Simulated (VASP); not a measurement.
# SnPbO2 (P2_1/m) in VASP: relaxation of cell and atoms with PBE

Aim: the relaxation of cell and atoms of SnPbO2 with PBE.

Program: VASP 6.6.1. These are calculated values, not measurements. Logs are shortened: lines on timing, memory, paths and dates and some standing lists are left out, and cuts for length are marked.

**1. The cell of the first run**

The structure is monoclinic, space group P2_1/m (No. 11). Conventional cell: a = 5.400 Å, b = 4.700 Å, c = 5.800 Å, α = 90.00°, β = 90.00°, γ = 90.00°. Sn (site symmetry m) has 4 O at 2.19 to 2.45 Å within 2.9 Å. Pb (site symmetry m) has 4 O at 2.19 to 2.45 Å within 2.9 Å. Within 3.0 Å of O (site symmetry m) lie 3 Pb at 2.19 to 2.45 Å and 1 Sn at 2.21 Å and 4 O at 2.90 to 2.99 Å. O (site symmetry m) has 3 Sn at 2.19 to 2.45 Å and 1 Pb at 2.21 Å and 4 O at 2.90 to 2.99 Å within 3.0 Å.

**2. Relaxation of cell and atoms, PBE**

File INCAR:

```
ALGO     = Normal         # electronic algorithm
EDIFF    = 1E-6           # SCF threshold, eV
EDIFFG   = -0.08          # ionic threshold
ENCUT    = 600            # plane-wave cutoff, eV
GGA      = PE             # functional
IBRION   = 2              # ionic algorithm
ISIF     = 3              # what is computed and relaxed
ISMEAR   = 0              # smearing method
LASPH    = T              # aspherical terms in the spheres
LCHARG   = F              # write CHGCAR
LREAL    = F              # projectors in reciprocal space
LWAVE    = F              # write WAVECAR
NELM     = 80             # most SCF steps
NSW      = 36             # ionic steps
PREC     = Accurate       # precision mode
SIGMA    = 0.15           # smearing width, eV
```

File KPOINTS:

```
k-points
0
Gamma
  2 3 2
```

File POSCAR:

```
SnPbO2
1.0
    5.4000000000      0.0000000000      0.0000000000
    0.0000000000      4.7000000000      0.0000000000
    0.0000000000      0.0000000000      5.8000000000
Sn Pb O
2 2 4
Direct
    0.9880000000      0.2500000000      0.2300000000
    0.0120000000      0.7500000000      0.7700000000
    0.4880000000      0.2500000000      0.7700000000
    0.5120000000      0.7500000000      0.2300000000
    0.5920000000      0.2500000000      0.1350000000
    0.0920000000      0.2500000000      0.8650000000
    0.9080000000      0.7500000000      0.1350000000
    0.4080000000      0.7500000000      0.8650000000
```

Potentials or basis: VASP PAW PBE potentials, release 64 (Sn_d, Pb_d, O).

Command:

```
cat potpaw_PBE.64/Sn_d/POTCAR potpaw_PBE.64/Pb_d/POTCAR potpaw_PBE.64/O/POTCAR > POTCAR
mpirun -np 1 vasp_std > vasp.out
```

OUTCAR:

```text
EDIFF = 1E-6
   EDIFFG = -0.08
   ENCUT = 600
   GGA = PE
   IBRION = 2
   ISIF = 3
   ISMEAR = 0
   LASPH = T
   LREAL = F
   NELM = 80
   NSW = 36
   PREC = Accurate

 ion  position               nearest neighbor table
   1  0.988  0.250  0.230-   6 2.19   5 2.21   7 2.45   7 2.45   4 3.48   4 3.48   2 3.56   2 3.56
                             4 3.68   4 3.68   3 3.80   3 3.80
   2  0.012  0.750  0.770-   7 2.19   8 2.21   6 2.45   6 2.45   3 3.48   3 3.48   1 3.56   1 3.56
                             3 3.68   3 3.68   4 3.80   4 3.80
   3  0.488  0.250  0.770-   5 2.19   6 2.21   8 2.45   8 2.45   2 3.48   2 3.48   4 3.56   4 3.56
                             2 3.68   2 3.68   1 3.80   1 3.80   4 3.92   4 3.92
   4  0.512  0.750  0.230-   8 2.19   7 2.21   5 2.45   5 2.45   1 3.48   1 3.48   3 3.56   3 3.56
                             1 3.68   1 3.68   2 3.80   2 3.80   3 3.92   3 3.92
   5  0.592  0.250  0.135-   3 2.19   1 2.21   4 2.45   4 2.45
   6  0.092  0.250  0.865-   1 2.19   3 2.21   2 2.45   2 2.45
   7  0.908  0.750  0.135-   2 2.19   4 2.21   1 2.45   1 2.45
   8  0.408  0.750  0.865-   4 2.19   2 2.21   3 2.45   3 2.45

  LATTYP: Found a simple orthorhombic cell.
 ALAT       =     4.7000000000
 B/A-ratio  =     1.1489361702
 C/A-ratio  =     1.2340425532

  Lattice vectors:

 A1 = (   0.0000000000,  -4.7000000000,   0.0000000000)
 A2 = (   5.4000000000,   0.0000000000,   0.0000000000)
 A3 = (   0.0000000000,   0.0000000000,   5.8000000000)

Analysis of symmetry for initial positions (statically):
=====================================================================
 Subroutine PRICEL returns:
 Original cell was already a primitive cell.

 Routine SETGRP: Setting up the symmetry group for a
 simple orthorhombic supercell.

 Subroutine GETGRP returns: Found  4 space group operations
 (whereof  2 operations were pure point group operations)
 out of a pool of  8 trial point group operations.

The static configuration has the point symmetry S_2 .
 The point group associated with its full space group is C_2h.

Analysis of symmetry for dynamics (positions and initial velocities):
=====================================================================
 Subroutine PRICEL returns:
 Original cell was already a primitive cell.

 Routine SETGRP: Setting up the symmetry group for a
 simple orthorhombic supercell.

 Subroutine GETGRP returns: Found  4 space group operations
 (whereof  2 operations were pure point group operations)
 out of a pool of  8 trial point group operations.

The dynamic configuration has the point symmetry S_2 .
 The point group associated with its full space group is C_2h.

 Subroutine INISYM returns: Found  4 space group operations
 (whereof  2 operations are pure point group operations),
 and found     1 'primitive' translations

----------------------------------------------------------------------------------------

                                     Primitive cell

  volume of cell :     147.2040

  direct lattice vectors                    reciprocal lattice vectors
     5.400000000  0.000000000  0.000000000     0.185185185  0.000000000  0.000000000
     0.000000000  4.700000000  0.000000000     0.000000000  0.212765957  0.000000000
     0.000000000  0.000000000  5.800000000     0.000000000  0.000000000  0.172413793

  length of vectors
     5.400000000  4.700000000  5.800000000     0.185185185  0.212765957  0.172413793

  position of ions in fractional coordinates (direct lattice)
     0.988000000  0.250000000  0.230000000
     0.012000000  0.750000000  0.770000000
     0.488000000  0.250000000  0.770000000
     0.512000000  0.750000000  0.230000000
     0.592000000  0.250000000  0.135000000
     0.092000000  0.250000000  0.865000000
     0.908000000  0.750000000  0.135000000
     0.408000000  0.750000000  0.865000000

  ion indices of the primitive-cell ions
   primitive index   ion index
                 1           1
                 2           2
                 3           3
                 4           4
                 5           5
                 6           6
                 7           7
                 8           8

----------------------------------------------------------------------------------------

 KPOINTS: k-points

Automatic generation of k-mesh.
 Grid dimensions read from file:
 generate k-points for:    2    3    2

 Generating k-lattice:

  Cartesian coordinates                     Fractional coordinates (reciprocal lattice)
     0.092592593  0.000000000  0.000000000     0.500000000  0.000000000  0.000000000
     0.000000000  0.070921986  0.000000000     0.000000000  0.333333333  0.000000000
     0.000000000  0.000000000  0.086206897     0.000000000  0.000000000  0.500000000

  Length of vectors
     0.092592593  0.070921986  0.086206897

  Shift w.r.t. Gamma in fractional coordinates (k-lattice)
     0.000000000  0.000000000  0.000000000

 Subroutine IBZKPT returns following result:
 ===========================================

 Found      8 irreducible k-points:

 Following reciprocal coordinates:
            Coordinates               Weight
  0.000000  0.000000  0.000000      1.000000
  0.500000  0.000000  0.000000      1.000000
  0.000000  0.333333  0.000000      2.000000
  0.500000  0.333333  0.000000      2.000000
  0.000000  0.000000  0.500000      1.000000
  0.500000  0.000000  0.500000      1.000000
  0.000000  0.333333  0.500000      2.000000
  0.500000  0.333333  0.500000      2.000000
   k-points           NKPTS =      8   k-points in BZ     NKDIM =      8   number of bands    NBANDS=     48
   number of dos      NEDOS =    301   number of ions     NIONS =      8
   total plane-waves  NPLWV =  92160
   dimension x,y,z NGX =    48 NGY =   40 NGZ =   48
   dimension x,y,z NGXF=    96 NGYF=   80 NGZF=   96
   ions per type =               2   2   4
   NGX,Y,Z   is equivalent  to a cutoff of  14.78, 14.15, 13.76 a.u.
   NGXF,Y,Z  is equivalent  to a cutoff of  29.55, 28.30, 27.52 a.u.
 SYSTEM =  unknown system
   PREC   = accura    normal or accurate (medium, high low for compatibility)
   ISTART =      0    job   : 0-new  1-cont  2-samecut
   ICHARG =      2    charge: 1-file 2-atom 10-const
   ISPIN  =      1    spin polarized calculation?
   LNONCOLLINEAR =      F non collinear calculations
   LSORBIT =      F    spin-orbit coupling
   LASPH  =      T    aspherical Exc in radial PAW
   ENCUT  =  600.0 eV  44.10 Ry    6.64 a.u.  10.79  9.39 11.58*2*pi/ulx,y,z
   NELM   =     80;   NELMIN=  2; NELMDL= -5     # of ELM steps
   EDIFF  = 0.1E-05   stopping-criterion for ELM
   LREAL  =      F    real-space projection
   EDIFFG = -.8E-01   stopping-criterion for IOM
   NSW    =     36    number of steps for IOM
   IBRION =      2    ionic relax: 0-MD 1-quasi-New 2-CG
   NFREE  =      1    steps in history (QN), initial steepest desc. (CG)
   ISIF   =      3    stress and relaxation
   ISYM   =      2    0-nonsym 1-usesym 2-fastsym
   POTIM  = 0.5000    time-step for ionic-motion
   TEBEG  =    0.0;   TEEND  =   0.0 temperature during run
   PSTRESS=    0.0 pullay stress
   NELECT =      80.0000    total number of electrons
   NUPDOWN=      -1.0000    fix difference up-down
   EMIN   =  10.00;   EMAX   =-10.00  energy-range for DOS
   EFERMI =   0.00;   METHOD = LEGACY
   ISMEAR =     0;   SIGMA  =   0.15  broadening in eV -4-tet -1-fermi 0-gaus
   EFERMI_NEDOS =   21; number of points for ismear=-14 and -15
   IALGO  =     38    algorithm
   IMIX   =      4    mixing-type and parameters
     AMIX     =   0.40;   BMIX     =  1.00
     AMIX_MAG =   1.60;   BMIX_MAG =  1.00
  volume/ion in A,a.u.               =      18.40       124.17
  Fermi-wavevector in a.u.,A,eV,Ry     =   1.335975  2.524626 24.284071  1.784829
  Thomas-Fermi vector in A             =   2.464637
   LORBIT       =      0    0 simple, 1 ext, 2 COOP (PROOUT), +10 PAW based schemes
   GGA     = PE    functional components
   LHFCALC =     F    Hartree Fock is set to
   AEXX    =    0.0000 exact exchange contribution
   IVDW    =     0    specifies the selected vdW correction
   LEPSILON=     F    determine dielectric tensor
   LRPA    =     F    only Hartree local field effects (RPA)
 conjugate gradient relaxation of ions
 non-spin polarized calculation
 Gauss-broadening in eV      SIGMA  =   0.15
  energy-cutoff  :      600.00
  volume of cell :      147.20
 maximum number of plane-waves:      4948
 NGX is ok and might be reduce to    48
   NGX = 21   NGY = 19   NGZ = 23

--------------------------------------- Ionic step        1  -------------------------------------------

 number of electron      80.0000005 magnetization

 Free energy of the ion-electron system (eV)
  ---------------------------------------------------
  ext. energy  EPLUGINS =         0.00000000
  ---------------------------------------------------
  free energy    TOTEN  =       -43.63754876 eV

  energy without entropy =      -43.63754876  energy(sigma->0) =      -43.63754876

 E-fermi :   6.0243     XC(G=0): -10.1782

 val. band max:        5.3762128929   @ k =   0.5000   0.0000   0.0000
 cond. band min:       7.2238748309   @ k =   0.5000   0.3333   0.5000
 fundamental gap:      1.8476619380
 Fermi energy:         6.0242813138

 k-point     1 :       0.0000    0.0000    0.0000
  band No.  band energies     occupation
      1     -15.1963      2.00000
      2     -15.1161      2.00000
      3     -15.0208      2.00000
      4     -14.9998      2.00000
      5     -14.9915      2.00000
      6     -14.9512      2.00000
[... 516 lines left out ...]
  FREE ENERGIE OF THE ION-ELECTRON SYSTEM (eV)
  ---------------------------------------------------
  free  energy   TOTEN  =       -43.9064469073 eV

  energy  without entropy=      -43.9064469073  energy(sigma->0) =      -43.90644691

[... ionic steps 4 to 11 ...]

--------------------------------------- Ionic step       12  -------------------------------------------

 number of electron      79.9999991 magnetization

------------------------ aborting loop because EDIFF is reached ----------------------------------------

  FORCE on cell =-STRESS in cart. coord.  units (eV):
  Direction    XX          YY          ZZ          XY          YZ          ZX
  --------------------------------------------------------------------------------------
  -------------------------------------------------------------------------------------
  Total       -0.5447060      0.3879851      0.2692233      0.0000000      0.0000000     -0.1537686
  in kB       -5.3534818      3.8131968      2.6459816      0.0000000      0.0000000     -1.5112694
  external PRESSURE =       0.3685656 kB  Pullay stress =       0.0000000 kB
[... 69 lines left out ...]
  energy  without entropy=      -44.0860262796  energy(sigma->0) =      -44.08602628

--------------------------------------- Ionic step       14  -------------------------------------------

 number of electron      79.9999986 magnetization

 Free energy of the ion-electron system (eV)
  ---------------------------------------------------
  ext. energy  EPLUGINS =         0.00000000
  ---------------------------------------------------
  free energy    TOTEN  =       -44.08646824 eV

  energy without entropy =      -44.08646824  energy(sigma->0) =      -44.08646824

 E-fermi :   5.2411     XC(G=0):  -9.4906

 val. band max:        4.5684062745   @ k =   0.0000   0.0000   0.0000
 cond. band min:       6.2064994711   @ k =   0.5000   0.3333   0.5000
 fundamental gap:      1.6380931967
 Fermi energy:         5.2411074436

 k-point     1 :       0.0000    0.0000    0.0000
  band No.  band energies     occupation
      1     -16.1233      2.00000
      2     -16.0436      2.00000
      3     -15.9303      2.00000
      4     -15.8504      2.00000
      5     -15.8348      2.00000
      6     -15.8178      2.00000
[... 432 lines left out ...]
  FREE ENERGIE OF THE ION-ELECTRON SYSTEM (eV)
  ---------------------------------------------------
  free  energy   TOTEN  =       -44.0864682448 eV

  energy  without entropy=      -44.0864682447  energy(sigma->0) =      -44.08646824

 reached required accuracy - stopping structural energy minimisation
```

Wall time 6.2 min (1 thread of AMD EPYC 9R45 (Zen 5), shared host); peak memory 0.31 GiB.

Results:

```yaml
Free_energy: -44.0865 eV
Relaxed_volume: 20.68 Å³/atom
Relaxed_cell: a = 5.705 Å, b = 4.627 Å, c = 6.273 Å, α = 90.00°, β = 92.33°, γ = 90.00°
Space_group_after_relaxing_to_0.1_Å: P2_1/m (No. 11)
Energy_gained_by_relaxing: 56.1 meV/atom
Ionic_steps: 14
Pressure_after_relaxing: 0.0 GPa
Largest_force_after_relaxing: 0.068 eV/Å
Band_gap_on_the_k_mesh: 1.64 eV (least direct gap 2.11 eV)
```

Forces in eV/Å, atoms in the order of the input:
```
Sn  -0.011  0.000 -0.012
Sn   0.011  0.000  0.012
Pb  -0.034  0.000  0.059
Pb   0.034  0.000 -0.059
O   -0.004  0.000  0.016
O   -0.050  0.000 -0.039
O    0.050  0.000  0.039
O    0.004  0.000 -0.016
```

Stress tensor (GPa, compression positive):
```
 0.05  0.00 -0.33
 0.00 -0.03  0.00
-0.33  0.00 -0.13
```

Step by step:
```
step  energy change (eV)  largest force (eV/Å)  pressure (GPa)  volume (Å³)
   1              0.0000                1.4678            3.72       147.20
   2             -0.2576                0.9791           -2.80       156.48
   3             -0.2689                0.9308           -1.86       154.75
   4             -0.3478                0.2048            0.89       152.52
   5             -0.3508                0.1952            0.42       152.86
   6             -0.3652                0.1790            0.34       153.69
   7             -0.3945                0.2244            0.16       156.13
   8             -0.3972                0.5090            0.17       160.91
   9             -0.4051                0.3767            0.13       158.69
  10             -0.4173                0.2596            0.11       159.65
  11             -0.4302                0.1701            0.10       162.03
  12             -0.4393                0.1364            0.04       163.02
  13             -0.4485                0.0909           -0.03       165.98
  14             -0.4489                0.0684           -0.04       165.44
```

Final structure:
```xyz
8
Lattice="5.7034 0.0000 -0.1184 0.0000 4.6270 0.0000 -0.1254 0.0000 6.2718" Properties=species:S:1:pos:R:3 pbc="T T T"
Sn    5.5969    1.1567    1.1763
Sn   -0.0189    3.4702    4.9771
Pb    2.6211    1.1567    4.7966
Pb    2.9569    3.4702    1.3568
O     3.5161    1.1567    0.6882
O     0.3819    1.1567    5.5337
O     5.1962    3.4702    0.6197
O     2.0620    3.4702    5.4652
```

Caveat: the k points lie up to 0.55 Å⁻¹ apart in the final cell; spin-orbit coupling is left out, which moves the levels of the heavy elements; an odd mesh through Γ misses points on the zone boundary, where band edges can lie; the relaxation stopped at a loose force limit of 0.08 eV/Å, so its end isn't a converged minimum.
